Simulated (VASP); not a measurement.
# Hf (I4/mmm) in VASP: notebook

Hf is run at these levels: PBEsol; tasks: electric field gradients.

Program: VASP 6.6.1. These are calculated values, not measurements. Logs are shortened: lines on timing, memory, paths and dates and some standing lists are left out, and cuts for length are marked.

### 1 The cell of the first run

It takes space group I4/mmm (No. 139, tetragonal). Conventional cell: a = 3.610 Å, b = 3.610 Å, c = 3.538 Å, α = 90.00°, β = 90.00°, γ = 90.00°. Within 4.1 Å of Hf (site symmetry 4/mmm) lie 14 Hf at 3.11 to 3.61 Å.

### 2 Electric field gradients, PBEsol (zz strain of -2 %)

Contents of INCAR:

```
SYSTEM = Hf
PREC = Accurate
ENCUT = 400
EDIFF = 1E-8
ISMEAR = -1
SIGMA = 0.08
LREAL = .FALSE.
LASPH = .TRUE.
NELM = 120
ALGO = Normal
ISIF = 2
LWAVE = .FALSE.
LCHARG = .FALSE.
GGA = PS
LEFG = .TRUE.
NBANDS = 11
GGA_COMPAT = .FALSE.
```

Contents of KPOINTS:

```
Automatic mesh
0
G
  16 16 16
  0 0 0
```

Contents of POSCAR:

```
Hf
1.0
   -1.8050000000      1.8050000000      1.7689000000
    1.8050000000     -1.8050000000      1.7689000000
    1.8050000000      1.8050000000     -1.7689000000
Hf
1
Direct
    0.0000000000      0.0000000000      0.0000000000
```

Potentials or basis: VASP PAW PBE potentials, release 64 (Hf_pv).

Command:

```
> cat potpaw_PBE.64/Hf_pv/POTCAR > POTCAR
> mpirun -np 1 vasp_std > vasp.out
```

OUTCAR:

```text
SYSTEM = Hf
   PREC = Accurate
   ENCUT = 400
   EDIFF = 1E-8
   ISMEAR = -1
   LREAL = .FALSE.
   LASPH = .TRUE.
   NELM = 120
   ISIF = 2
   GGA = PS

 ion  position               nearest neighbor table
   1  0.000  0.000  0.000-

  LATTYP: Found a body centered tetragonal cell.
 ALAT       =     3.6100000000
 C/A-ratio  =     0.9800000000

  Lattice vectors:

 A1 = (  -1.8050000000,   1.8050000000,   1.7689000000)
 A2 = (   1.8050000000,  -1.8050000000,   1.7689000000)
 A3 = (   1.8050000000,   1.8050000000,  -1.7689000000)

Analysis of symmetry for initial positions (statically):
=====================================================================
 Subroutine PRICEL returns:
 Original cell was already a primitive cell.

 Routine SETGRP: Setting up the symmetry group for a
 body centered tetragonal supercell.

 Subroutine GETGRP returns: Found 16 space group operations
 (whereof 16 operations were pure point group operations)
 out of a pool of 16 trial point group operations.

The static configuration has the point symmetry D_4h.

Analysis of symmetry for dynamics (positions and initial velocities):
=====================================================================
 Subroutine PRICEL returns:
 Original cell was already a primitive cell.

 Routine SETGRP: Setting up the symmetry group for a
 body centered tetragonal supercell.

 Subroutine GETGRP returns: Found 16 space group operations
 (whereof 16 operations were pure point group operations)
 out of a pool of 16 trial point group operations.

The dynamic configuration has the point symmetry D_4h.

 Subroutine INISYM returns: Found 16 space group operations
 (whereof 16 operations are pure point group operations),
 and found     1 'primitive' translations

----------------------------------------------------------------------------------------

                                     Primitive cell

  volume of cell :      23.0525

  direct lattice vectors                    reciprocal lattice vectors
    -1.805000000  1.805000000  1.768900000     0.000000000  0.277008310  0.282661541
     1.805000000 -1.805000000  1.768900000     0.277008310  0.000000000  0.282661541
     1.805000000  1.805000000 -1.768900000     0.277008310  0.277008310  0.000000000

  length of vectors
     3.105649241  3.105649241  3.105649241     0.395766536  0.395766536  0.391748909

  position of ions in fractional coordinates (direct lattice)
     0.000000000  0.000000000  0.000000000

  ion indices of the primitive-cell ions
   primitive index   ion index
                 1           1

----------------------------------------------------------------------------------------

 KPOINTS: Automatic mesh

Automatic generation of k-mesh.
 Grid dimensions read from file:
 generate k-points for:   16   16   16

 Generating k-lattice:

  Cartesian coordinates                     Fractional coordinates (reciprocal lattice)
     0.000000000  0.017313019  0.017666346     0.062500000  0.000000000  0.000000000
     0.017313019  0.000000000  0.017666346     0.000000000  0.062500000  0.000000000
     0.017313019  0.017313019  0.000000000     0.000000000  0.000000000  0.062500000

  Length of vectors
     0.024735408  0.024735408  0.024484307

  Shift w.r.t. Gamma in fractional coordinates (k-lattice)
     0.000000000  0.000000000  0.000000000

 Subroutine IBZKPT returns following result:
 ===========================================

 Found    349 irreducible k-points:

 Following reciprocal coordinates:
            Coordinates               Weight
  0.000000  0.000000  0.000000      1.000000
  0.062500  0.000000  0.000000      8.000000
  0.125000  0.000000  0.000000      8.000000
  0.187500  0.000000  0.000000      8.000000
  0.250000  0.000000  0.000000      8.000000
  0.312500  0.000000 -0.000000      8.000000
[... 16 lines left out ...]
 -0.125000  0.062500  0.000000     16.000000
 -0.062500  0.062500  0.000000      4.000000
 [... further k-points ...]
   k-points           NKPTS =    349   k-points in BZ     NKDIM =    349   number of bands    NBANDS=     11
   number of dos      NEDOS =    301   number of ions     NIONS =      1
   total plane-waves  NPLWV =   8000
   dimension x,y,z NGX =    20 NGY =   20 NGZ =   20
   dimension x,y,z NGXF=    40 NGYF=   40 NGZF=   40
   ions per type =               1
   NGX,Y,Z   is equivalent  to a cutoff of  10.71, 10.71, 10.71 a.u.
   NGXF,Y,Z  is equivalent  to a cutoff of  21.41, 21.41, 21.41 a.u.
 SYSTEM =  Hf
   PREC   = accura    normal or accurate (medium, high low for compatibility)
   ISTART =      0    job   : 0-new  1-cont  2-samecut
   ICHARG =      2    charge: 1-file 2-atom 10-const
   ISPIN  =      1    spin polarized calculation?
   LNONCOLLINEAR =      F non collinear calculations
   LSORBIT =      F    spin-orbit coupling
   LASPH  =      T    aspherical Exc in radial PAW
   ENCUT  =  400.0 eV  29.40 Ry    5.42 a.u.   5.06  5.06  5.06*2*pi/ulx,y,z
   NELM   =    120;   NELMIN=  2; NELMDL= -5     # of ELM steps
   EDIFF  = 0.1E-07   stopping-criterion for ELM
   LREAL  =      F    real-space projection
   EDIFFG = 0.1E-06   stopping-criterion for IOM
   NSW    =      0    number of steps for IOM
   IBRION =     -1    ionic relax: 0-MD 1-quasi-New 2-CG
   NFREE  =      0    steps in history (QN), initial steepest desc. (CG)
   ISIF   =      2    stress and relaxation
   ISYM   =      2    0-nonsym 1-usesym 2-fastsym
   POTIM  = 0.5000    time-step for ionic-motion
   TEBEG  =    0.0;   TEEND  =   0.0 temperature during run
   PSTRESS=    0.0 pullay stress
   NELECT =      10.0000    total number of electrons
   NUPDOWN=      -1.0000    fix difference up-down
   EMIN   =  10.00;   EMAX   =-10.00  energy-range for DOS
   EFERMI =   0.00;   METHOD = LEGACY
   ISMEAR =    -1;   SIGMA  =   0.08  broadening in eV -4-tet -1-fermi 0-gaus
   EFERMI_NEDOS =   21; number of points for ismear=-14 and -15
   IALGO  =     38    algorithm
   IMIX   =      4    mixing-type and parameters
     AMIX     =   0.40;   BMIX     =  1.00
     AMIX_MAG =   1.60;   BMIX_MAG =  1.00
  volume/ion in A,a.u.               =      23.05       155.57
  Fermi-wavevector in a.u.,A,eV,Ry     =   1.239279  2.341897 20.895982  1.535811
  Thomas-Fermi vector in A             =   2.373769
   LORBIT       =      0    0 simple, 1 ext, 2 COOP (PROOUT), +10 PAW based schemes
   GGA     = PS    functional components
   LHFCALC =     F    Hartree Fock is set to
   AEXX    =    0.0000 exact exchange contribution
   IVDW    =     0    specifies the selected vdW correction
   LEPSILON=     F    determine dielectric tensor
   LRPA    =     F    only Hartree local field effects (RPA)
 non-spin polarized calculation
  energy-cutoff  :      400.00
  volume of cell :       23.05
 maximum number of plane-waves:       430
   NGX = 11   NGY = 11   NGZ = 11

 number of electron      10.0000001 magnetization

 Free energy of the ion-electron system (eV)
  ---------------------------------------------------
  ext. energy  EPLUGINS =         0.00000000
  ---------------------------------------------------
  free energy    TOTEN  =       -10.30808105 eV

  energy without entropy =      -10.26549025  energy(sigma->0) =      -10.28678565

 E-fermi :   4.2201     XC(G=0): -11.2552

 val. band max:        4.2102221838   @ k =   0.3125   0.1875   0.0625
 cond. band min:       4.2274468595   @ k =   0.5000   0.3125   0.0625
 fundamental gap:      0.0172246757
 Fermi energy:         4.2201201151

 k-point     1 :       0.0000    0.0000    0.0000
  band No.  band energies     occupation
      1     -25.6805      2.00000
      2     -25.6805      2.00000
      3     -25.6793      2.00000
      4      -2.7266      2.00000
      5       5.5613      0.00000
      6       5.7792      0.00000
      7       5.7792      0.00000
      8       8.2565      0.00000
      9       8.5582      0.00000
     10      17.2942      0.00000
     11      17.2942      0.00000

 k-point     2 :       0.0625    0.0000    0.0000
  band No.  band energies     occupation
      1     -25.7101      2.00000
      2     -25.6902      2.00000
      3     -25.6802      2.00000
      4      -2.5854      2.00000
      5       5.5307      0.00000
      6       5.7386      0.00000
      7       5.8466      0.00000
      8       8.2051      0.00000
      9       8.4516      0.00000
     10      17.3523      0.00000
     11      17.5178      0.00000
[... 295 lines left out ...]
 k-point    24 :      -0.0625    0.0625    0.0000
  band No.  band energies     occupation
      1     -25.7108      2.00000
      2     -25.6885      2.00000
      3     -25.6803      2.00000
      4      -2.5884      2.00000
      5       5.5312      0.00000
      6       5.6860      0.00000
      7       5.9152      0.00000
      8       8.1005      0.00000
      9       8.5494      0.00000
     10      17.3524      0.00000
     11      17.4293      0.00000

 [... further k-points ...]

------------------------ aborting loop because EDIFF is reached ----------------------------------------

  FORCE on cell =-STRESS in cart. coord.  units (eV):
  Direction    XX          YY          ZZ          XY          YZ          ZX
  --------------------------------------------------------------------------------------
  -------------------------------------------------------------------------------------
  Total       -1.0581553     -1.0581553     -1.1960476      0.0000000     -0.0000000      0.0000000
  in kB      -73.5431645    -73.5431645    -83.1268603      0.0000000     -0.0000000      0.0000000
  external PRESSURE =     -76.7377298 kB  Pullay stress =       0.0000000 kB

 VOLUME and BASIS-vectors are now :
 -----------------------------------------------------------------------------
  energy-cutoff  :      400.00
  volume of cell :       23.05
      direct lattice vectors                 reciprocal lattice vectors
    -1.805000000  1.805000000  1.768900000     0.000000000  0.277008310  0.282661541
     1.805000000 -1.805000000  1.768900000     0.277008310  0.000000000  0.282661541
     1.805000000  1.805000000 -1.768900000     0.277008310  0.277008310  0.000000000

 POSITION                                       TOTAL-FORCE (eV/Angst)
 -----------------------------------------------------------------------------------
      0.00000      0.00000      0.00000         0.000000      0.000000     -0.000000
 -----------------------------------------------------------------------------------
    total drift:                                0.000000     -0.000000      0.000000

  FREE ENERGIE OF THE ION-ELECTRON SYSTEM (eV)
  ---------------------------------------------------
  free  energy   TOTEN  =       -10.3080810489 eV

  energy  without entropy=      -10.2654902487  energy(sigma->0) =      -10.28678565

 Electric field gradients (V/A^2)
---------------------------------------------------------------------
 ion       V_xx      V_yy      V_zz      V_xy      V_xz      V_yz
---------------------------------------------------------------------
   1      -0.302    -0.302     0.603     0.001     0.001     0.001
---------------------------------------------------------------------

 Electric field gradients after diagonalization (V/A^2)
 (convention: |V_zz| > |V_xx| > |V_yy|)
----------------------------------------------------------------------
 ion       V_xx      V_yy      V_zz     asymmetry (V_yy - V_xx)/ V_zz
----------------------------------------------------------------------
   1      -0.303    -0.301     0.603       0.003
----------------------------------------------------------------------

           NMR quadrupolar parameters

 Cq : quadrupolar parameter    Cq=e*Q*V_zz/h
 eta: asymmetry parameters     (V_yy - V_xx)/ V_zz
 Q  : nuclear electric quadrupole moment in mb (millibarn)
----------------------------------------------------------------------
 ion       Cq(MHz)       eta       Q (mb)
----------------------------------------------------------------------
   1       0.001       0.003       1.000
----------------------------------------------------------------------
```

Wall time 38 s (1 thread of Intel Xeon 8481C, shared host); peak memory 0.17 GiB.

What came out:

```yaml
Free_energy: -10.3081 eV
Pressure: -7.7 GPa
Band_gap_on_the_k_mesh: zero (bands 5 and 6 overlap by 2.21 eV)
Largest_electric_field_gradient_by_atom: Hf +0.6 V/Å²
```

Levels at points of the mesh, in eV from the Fermi level:
| k point | band 2 | band 3 | band 4 | band 5 | band 6 | band 7 | band 8 | band 9 |
| --- | --- | --- | --- | --- | --- | --- | --- | --- |
| (0.00, 0.00, 0.00) | -29.90 | -29.90 | -6.95 | 1.34 | 1.56 | 1.56 | 4.04 | 4.34 |
| (0.50, 0.00, 0.00) | -30.15 | -29.91 | -3.28 | -0.53 | 1.02 | 4.07 | 5.05 | 7.36 |
| (0.50, 0.50, 0.00) | -30.13 | -29.90 | -3.32 | -0.31 | 0.90 | 3.81 | 4.88 | 7.31 |
| (0.50, 0.50, 0.50) | -30.43 | -30.40 | -2.47 | -2.42 | 6.53 | 6.53 | 6.60 | 6.84 |

Electric field gradients, principal values (V/Å²):
```tsv
atom	least	middle	greatest (by size)
1 Hf	-0.301	-0.303	0.603
```

Caveat: the cell differs from its parent crystal (zz strain of -2 %); the cell stands under tension; without QUAD_EFG the Cq values of the log hold for a quadrupole moment of 1 mb, not for the nuclei; the PAW data sets were made with another functional, which shifts forces and pressure a little; spin-orbit coupling is left out, which moves the levels of the heavy elements.

[end of part 1 of 3]
